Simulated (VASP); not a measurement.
A run of VASP 6.6.1 is set up as follows.

File INCAR:

```
SYSTEM = PbCl4
ALGO = Normal
EDIFF = 1E-6
ENCUT = 520
GGA = PE
ISIF = 2
ISMEAR = 0
LASPH = .True.
LCHARG = .False.
LREAL = .False.
LWAVE = .False.
NBANDS = 53
NELM = 100
PREC = Accurate
SIGMA = 0.01
```

The input KPOINTS:

```
k-points
0
Gamma
  1 1 1
  0 0 0
```

POSCAR

```
PbCl4
1.0
   12.7000000000      0.0000000000      0.0000000000
    0.0000000000     12.4700000000      0.0000000000
    0.0000000000      0.0000000000     15.4600000000
Pb Cl
2 8
Direct
    0.5000015700      0.4473480400      0.6349683100
    0.5000015700      0.4473480400      0.3648887500
    0.6297503900      0.4367706500      0.4999282000
    0.3702535400      0.4367706500      0.4999282000
    0.5000015700      0.6387337600      0.6567619700
    0.3543307100      0.3608660800      0.7087833100
    0.6456732300      0.3608660800      0.7087833100
    0.5000015700      0.6387337600      0.3430944400
    0.3543307100      0.3608660800      0.2910737400
    0.6456732300      0.3608660800      0.2910737400
```

Potentials or basis: VASP PAW PBE potentials, release 64 (Pb_d, Cl).

The run is started by

```bash
$ cat potpaw_PBE.64/Pb_d/POTCAR potpaw_PBE.64/Cl/POTCAR > POTCAR
$ mpirun -np 1 vasp_gam > vasp.out
```

(1) Predict the gap between the frontier levels.

(2) Estimate the largest force.

Answers

(1) 1.89 eV.

(2) 0.182 eV/Å.

Caveat: spin-orbit coupling is left out, which moves the levels of the heavy elements.

Time and hardware: the PBE single point behind this (10 atoms in its input) needed 4 min (wall time) on one MPI rank of Intel Xeon Platinum 8488C (Sapphire Rapids). The host was shared with other jobs.
